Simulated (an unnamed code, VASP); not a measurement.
## Zr2TaGe2 in VASP and in the unnamed code

```
Zr Ta Ge
1.0
     5.30867    0.00000    0.00000
     0.00000    5.30867    0.00000
     0.00000    0.00000    4.81905
Zr Ta Ge
2 1 2
Direct
  0.00000 0.50000 0.00000
  0.50000 0.00000 0.00000
  0.50000 0.50000 0.50000
  0.50000 0.50000 0.00000
  0.00000 0.00000 0.00000
```

Alike in both runs: task single point; functional PBE; k mesh 4 × 4 × 4; occupations gaussian, width 0.1 eV; collinear spin.

|  | VASP | unnamed code |
| --- | --- | --- |
| version | VASP 6.6.1 | unnamed code |
| potentials or method | VASP PAW PBE potentials, release 64 (Zr_sv, Ta_pv, Ge_d) | scalar-relativistic, plane waves, PAW |
| plane-wave cutoff (eV) | 620 | 420 |
| valence electrons in the cell | 63 | 65 |

|  | VASP | unnamed code | unnamed code less VASP |
| --- | --- | --- | --- |
| gap on the k mesh at the Fermi level (eV) | none | none | - |
| pressure (GPa) | 0.1 | 0.1 | -0.07 |
| net moment per atom (μB) | 0.06 | 0.06 | +0.001 |
| size of the moment on the site where the two differ most (μB) | 0.20 | 0.14 | -0.051 |

Site moments also hang on the region over which each program counts them. A gap of «none» marks a metal or a gap that the smearing closes. VASP's potentials hold 63 valence electrons a cell and the unnamed code's 65, so a difference there can come from the potentials and not from the codes.

Neither program's run includes spin-orbit coupling.

Cost of the runs:

|  | VASP | unnamed code |
| --- | --- | --- |
| wall time | not given | 38 s |
| run on | 4 cores (one MPI rank each) | 1 thread |
| processor | Intel Xeon 6975P-C (Granite Rapids) | AMD EPYC (Zen 3) |
| launch command | `mpirun -np 4 vasp_std > vasp.out` | `dft run input.yaml --threads 1 --pin off --max-ram 2560MiB --backend cpu --events-out ev --progress --plain --runs-dir out` |

Each run was timed once on a shared host, so it is rough. A run may also have computed things that aren't shown. The unnamed code was a development build.
